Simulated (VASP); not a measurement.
# ZrTiN in VASP: further runs

ZrTiN is run at these levels: PBE; tasks: single point.

Program: VASP 6.6.1. These are calculated values, not measurements. Logs are shortened: lines on timing, memory, paths and dates and some standing lists are left out, and cuts for length are marked.

## Step 1: The cell of the first run

It takes space group P4/nmm (No. 129, tetragonal). Conventional cell: a = 3.349 Å, b = 3.349 Å, c = 8.356 Å, α = 90.00°, β = 90.00°, γ = 90.00°. Within 3.0 Å of Zr (site symmetry 4mm) lie 5 N at 2.30 to 2.37 Å. Within 2.8 Å of Ti (site symmetry 4mm) lie 1 N at 2.10 Å. Within 2.8 Å of N (site symmetry 4mm) lie 1 Ti at 2.10 Å and 5 Zr at 2.30 to 2.37 Å.

## Step 2: Single point, PBE (15.62 Å³/atom)

File INCAR:

```
PREC = Accurate ; ENCUT = 520
EDIFF = 1E-6 ; ISMEAR = 0
SIGMA = 0.1 ; LREAL = F
LASPH = T ; NELM = 100
ALGO = Normal ; ISIF = 2
LWAVE = F ; LCHARG = F
GGA = PE ; NBANDS = 38
```

File KPOINTS:

```
regular mesh
0
Gamma
  12 12 6
```

File POSCAR:

```
ZrTiN
1.0
    3.3485261873      0.0000000000      0.0000000000
    0.0000000000      3.3485261873      0.0000000000
    0.0000000000      0.0000000000      8.3562732918
Zr Ti N
2 2 2
Direct
    0.0000000000      0.5000000000      0.6303913749
    0.5000000000      0.0000000000      0.3696086251
    0.0000000000      0.5000000000      0.1034600313
    0.5000000000      0.0000000000      0.8965399687
    0.0000000000      0.5000000000      0.3545598793
    0.5000000000      0.0000000000      0.6454401207
```

Potentials or basis: VASP PAW PBE potentials, release 64 (Zr_sv, Ti_sv, N).

On the command line:

```console
> cat potpaw_PBE.64/Zr_sv/POTCAR potpaw_PBE.64/Ti_sv/POTCAR potpaw_PBE.64/N/POTCAR > POTCAR
> mpirun -np 1 vasp_std > vasp.out
```

OUTCAR:

```text
PREC = Accurate
   ENCUT = 520
   EDIFF = 1E-6
   ISMEAR = 0
   LREAL = F
   LASPH = T
   NELM = 100
   ISIF = 2
   GGA = PE

 ion  position               nearest neighbor table
   1  0.000  0.500  0.630-   5 2.30   6 2.37   6 2.37   6 2.37   6 2.37   2 3.22   2 3.22   2 3.22
                             2 3.22   4 3.25   4 3.25   4 3.25   4 3.25
   2  0.500  0.000  0.370-   6 2.30   5 2.37   5 2.37   5 2.37   5 2.37   1 3.22   1 3.22   1 3.22
                             1 3.22   3 3.25   3 3.25   3 3.25   3 3.25
   3  0.000  0.500  0.103-   5 2.10   2 3.25   2 3.25   2 3.25   2 3.25
   4  0.500  0.000  0.897-   6 2.10   1 3.25   1 3.25   1 3.25   1 3.25
   5  0.000  0.500  0.355-   3 2.10   1 2.30   2 2.37   2 2.37   2 2.37   2 2.37
   6  0.500  0.000  0.645-   4 2.10   2 2.30   1 2.37   1 2.37   1 2.37   1 2.37

  LATTYP: Found a simple tetragonal cell.
 ALAT       =     3.3485261873
 C/A-ratio  =     2.4955078218

  Lattice vectors:

 A1 = (   3.3485261873,   0.0000000000,   0.0000000000)
 A2 = (   0.0000000000,   3.3485261873,   0.0000000000)
 A3 = (   0.0000000000,   0.0000000000,   8.3562732918)

Analysis of symmetry for initial positions (statically):
=====================================================================
 Subroutine PRICEL returns:
 Original cell was already a primitive cell.

 Routine SETGRP: Setting up the symmetry group for a
 simple tetragonal supercell.

 Subroutine GETGRP returns: Found 16 space group operations
 (whereof  8 operations were pure point group operations)
 out of a pool of 16 trial point group operations.

The static configuration has the point symmetry D_2d.
 The point group associated with its full space group is D_4h.

Analysis of symmetry for dynamics (positions and initial velocities):
=====================================================================
 Subroutine PRICEL returns:
 Original cell was already a primitive cell.

 Routine SETGRP: Setting up the symmetry group for a
 simple tetragonal supercell.

 Subroutine GETGRP returns: Found 16 space group operations
 (whereof  8 operations were pure point group operations)
 out of a pool of 16 trial point group operations.

The dynamic configuration has the point symmetry D_2d.
 The point group associated with its full space group is D_4h.

 Subroutine INISYM returns: Found 16 space group operations
 (whereof  8 operations are pure point group operations),
 and found     1 'primitive' translations

----------------------------------------------------------------------------------------

                                     Primitive cell

  volume of cell :      93.6958

  direct lattice vectors                    reciprocal lattice vectors
     3.348526187  0.000000000  0.000000000     0.298638847  0.000000000  0.000000000
     0.000000000  3.348526187  0.000000000     0.000000000  0.298638847  0.000000000
     0.000000000  0.000000000  8.356273292     0.000000000  0.000000000  0.119670571

  length of vectors
     3.348526187  3.348526187  8.356273292     0.298638847  0.298638847  0.119670571

  position of ions in fractional coordinates (direct lattice)
     0.000000000  0.500000000  0.630391375
     0.500000000  0.000000000  0.369608625
     0.000000000  0.500000000  0.103460031
     0.500000000  0.000000000  0.896539969
     0.000000000  0.500000000  0.354559879
     0.500000000  0.000000000  0.645440121

  ion indices of the primitive-cell ions
   primitive index   ion index
                 1           1
                 2           2
                 3           3
                 4           4
                 5           5
                 6           6

----------------------------------------------------------------------------------------

 KPOINTS: regular mesh

Automatic generation of k-mesh.
 Grid dimensions read from file:
 generate k-points for:   12   12    6

 Generating k-lattice:

  Cartesian coordinates                     Fractional coordinates (reciprocal lattice)
     0.024886571  0.000000000  0.000000000     0.083333333  0.000000000  0.000000000
     0.000000000  0.024886571  0.000000000     0.000000000  0.083333333  0.000000000
     0.000000000  0.000000000  0.019945095     0.000000000  0.000000000  0.166666667

  Length of vectors
     0.024886571  0.024886571  0.019945095

  Shift w.r.t. Gamma in fractional coordinates (k-lattice)
     0.000000000  0.000000000  0.000000000

 Subroutine IBZKPT returns following result:
 ===========================================

 Found    112 irreducible k-points:

 Following reciprocal coordinates:
            Coordinates               Weight
  0.000000  0.000000  0.000000      1.000000
  0.083333  0.000000  0.000000      4.000000
  0.166667  0.000000  0.000000      4.000000
  0.250000  0.000000  0.000000      4.000000
  0.333333  0.000000  0.000000      4.000000
  0.416667  0.000000  0.000000      4.000000
[... 16 lines left out ...]
  0.333333  0.333333  0.000000      4.000000
  0.416667  0.333333  0.000000      8.000000
 [... further k-points ...]
   k-points           NKPTS =    112   k-points in BZ     NKDIM =    112   number of bands    NBANDS=     38
   number of dos      NEDOS =    301   number of ions     NIONS =      6
   total plane-waves  NPLWV =  50176
   dimension x,y,z NGX =    28 NGY =   28 NGZ =   64
   dimension x,y,z NGXF=    56 NGYF=   56 NGZF=  128
   ions per type =               2   2   2
   NGX,Y,Z   is equivalent  to a cutoff of  13.90, 13.90, 12.73 a.u.
   NGXF,Y,Z  is equivalent  to a cutoff of  27.80, 27.80, 25.47 a.u.
 SYSTEM =  unknown system
   PREC   = accura    normal or accurate (medium, high low for compatibility)
   ISTART =      0    job   : 0-new  1-cont  2-samecut
   ICHARG =      2    charge: 1-file 2-atom 10-const
   ISPIN  =      1    spin polarized calculation?
   LNONCOLLINEAR =      F non collinear calculations
   LSORBIT =      F    spin-orbit coupling
   LASPH  =      T    aspherical Exc in radial PAW
   ENCUT  =  520.0 eV  38.22 Ry    6.18 a.u.   6.23  6.23 15.54*2*pi/ulx,y,z
   NELM   =    100;   NELMIN=  2; NELMDL= -5     # of ELM steps
   EDIFF  = 0.1E-05   stopping-criterion for ELM
   LREAL  =      F    real-space projection
   EDIFFG = 0.1E-04   stopping-criterion for IOM
   NSW    =      0    number of steps for IOM
   IBRION =     -1    ionic relax: 0-MD 1-quasi-New 2-CG
   NFREE  =      0    steps in history (QN), initial steepest desc. (CG)
   ISIF   =      2    stress and relaxation
   ISYM   =      2    0-nonsym 1-usesym 2-fastsym
   POTIM  = 0.5000    time-step for ionic-motion
   TEBEG  =    0.0;   TEEND  =   0.0 temperature during run
   PSTRESS=    0.0 pullay stress
   NELECT =      58.0000    total number of electrons
   NUPDOWN=      -1.0000    fix difference up-down
   EMIN   =  10.00;   EMAX   =-10.00  energy-range for DOS
   EFERMI =   0.00;   METHOD = LEGACY
   ISMEAR =     0;   SIGMA  =   0.10  broadening in eV -4-tet -1-fermi 0-gaus
   EFERMI_NEDOS =   21; number of points for ismear=-14 and -15
   IALGO  =     38    algorithm
   IMIX   =      4    mixing-type and parameters
     AMIX     =   0.40;   BMIX     =  1.00
     AMIX_MAG =   1.60;   BMIX_MAG =  1.00
  volume/ion in A,a.u.               =      15.62       105.38
  Fermi-wavevector in a.u.,A,eV,Ry     =   1.395225  2.636592 26.485807  1.946652
  Thomas-Fermi vector in A             =   2.518697
   LORBIT       =      0    0 simple, 1 ext, 2 COOP (PROOUT), +10 PAW based schemes
   GGA     = PE    functional components
   LHFCALC =     F    Hartree Fock is set to
   AEXX    =    0.0000 exact exchange contribution
   IVDW    =     0    specifies the selected vdW correction
   LEPSILON=     F    determine dielectric tensor
   LRPA    =     F    only Hartree local field effects (RPA)
 non-spin polarized calculation
 Gauss-broadening in eV      SIGMA  =   0.10
  energy-cutoff  :      520.00
  volume of cell :       93.70
 maximum number of plane-waves:      2552
 NGX is ok and might be reduce to    28
   NGX = 13   NGY = 13   NGZ = 31

 number of electron      58.0000001 magnetization

 Free energy of the ion-electron system (eV)
  ---------------------------------------------------
  ext. energy  EPLUGINS =         0.00000000
  ---------------------------------------------------
  free energy    TOTEN  =       -56.35702092 eV

  energy without entropy =      -56.34146143  energy(sigma->0) =      -56.34924117

 E-fermi :   8.7339     XC(G=0): -11.4660

 val. band max:        8.7326476261   @ k =   0.3333   0.0000   0.0000
 cond. band min:       8.7439053674   @ k =   0.4167   0.0833   0.0000
 fundamental gap:      0.0112577413
 Fermi energy:         8.7339128153

 k-point     1 :       0.0000    0.0000    0.0000
  band No.  band energies     occupation
      1     -48.2900      2.00000
      2     -48.2206      2.00000
      3     -40.7054      2.00000
      4     -40.6081      2.00000
      5     -24.6196      2.00000
      6     -24.5019      2.00000
[... 30 lines left out ...]
     37      10.7555      0.00000
     38      10.8955      0.00000

 k-point     2 :       0.0833    0.0000    0.0000
  band No.  band energies     occupation
      1     -48.2884      2.00000
      2     -48.2214      2.00000
      3     -40.7017      2.00000
      4     -40.6077      2.00000
      5     -24.6195      2.00000
      6     -24.5188      2.00000
[... 30 lines left out ...]
     37      10.9051      0.00000
     38      11.1943      0.00000

 k-point     3 :       0.1667    0.0000    0.0000
  band No.  band energies     occupation
      1     -48.2837      2.00000
      2     -48.2236      2.00000
      3     -40.6912      2.00000
      4     -40.6068      2.00000
      5     -24.6198      2.00000
      6     -24.5500      2.00000
[... 30 lines left out ...]
     37      11.1193      0.00000
[... 781 lines left out ...]
 k-point    23 :       0.3333    0.3333    0.0000
  band No.  band energies     occupation
      1     -48.2540      2.00000
      2     -48.2367      2.00000
      3     -40.6233      2.00000
      4     -40.5987      2.00000
      5     -24.6143      2.00000
      6     -24.5846      2.00000
[... 30 lines left out ...]
     37      11.5649      0.00000
     38      11.5725      0.00000

 k-point    24 :       0.4167    0.3333    0.0000
  band No.  band energies     occupation
      1     -48.2486      2.00000
      2     -48.2396      2.00000
      3     -40.6118      2.00000
      4     -40.5991      2.00000
      5     -24.6136      2.00000
      6     -24.5997      2.00000
[... 30 lines left out ...]
     37      11.8074      0.00000
     38      12.1178      0.00000

 [... further k-points ...]

------------------------ aborting loop because EDIFF is reached ----------------------------------------

  FORCE on cell =-STRESS in cart. coord.  units (eV):
  Direction    XX          YY          ZZ          XY          YZ          ZX
  --------------------------------------------------------------------------------------
  -------------------------------------------------------------------------------------
  Total       -8.0170393     -8.0170393     -7.9509811      0.0000000     -0.0000000      0.0000000
  in kB     -137.0896164   -137.0896164   -135.9600355      0.0000000     -0.0000000      0.0000000
  external PRESSURE =    -136.7130895 kB  Pullay stress =       0.0000000 kB

 VOLUME and BASIS-vectors are now :
 -----------------------------------------------------------------------------
  energy-cutoff  :      520.00
  volume of cell :       93.70
      direct lattice vectors                 reciprocal lattice vectors
     3.348526187  0.000000000  0.000000000     0.298638847  0.000000000  0.000000000
     0.000000000  3.348526187  0.000000000     0.000000000  0.298638847  0.000000000
     0.000000000  0.000000000  8.356273292     0.000000000  0.000000000  0.119670571

 POSITION                                       TOTAL-FORCE (eV/Angst)
 -----------------------------------------------------------------------------------
      0.00000      1.67426      5.26772         0.000000      0.000000      0.012912
      1.67426      0.00000      3.08855         0.000000      0.000000     -0.012912
      0.00000      1.67426      0.86454         0.000000      0.000000     -0.027246
      1.67426      0.00000      7.49173         0.000000      0.000000      0.027246
      0.00000      1.67426      2.96280         0.000000      0.000000      0.013681
      1.67426      0.00000      5.39347        -0.000000      0.000000     -0.013681
 -----------------------------------------------------------------------------------
    total drift:                                0.000000      0.000000      0.000000

  FREE ENERGIE OF THE ION-ELECTRON SYSTEM (eV)
  ---------------------------------------------------
  free  energy   TOTEN  =       -56.3570209246 eV

  energy  without entropy=      -56.3414614254  energy(sigma->0) =      -56.34924117
```

Wall time 4.1 min (1 thread of Intel Xeon 6975P-C (Granite Rapids), shared host); peak memory 0.47 GiB.

Results:

```
Free energy            : -56.3570 eV
Pressure               : -13.7 GPa
Largest force          : 0.027 eV/Å
Band gap on the k mesh : zero (bands 29 and 30 overlap by 1.03 eV)
```

Forces in eV/Å, atoms in the order of the input:
```
Zr   0.000  0.000  0.013
Zr   0.000  0.000 -0.013
Ti   0.000  0.000 -0.027
Ti   0.000  0.000  0.027
N    0.000  0.000  0.014
N    0.000  0.000 -0.014
```

Stress tensor (GPa, compression positive):
```
-13.71   0.00   0.00
  0.00 -13.71   0.00
  0.00   0.00 -13.60
```

Caveat: the cell stands under tension.

(Part 1 of 2 ends here.)

The gap in the log of VASP goes by the Fermi energy; the results here count the filled bands.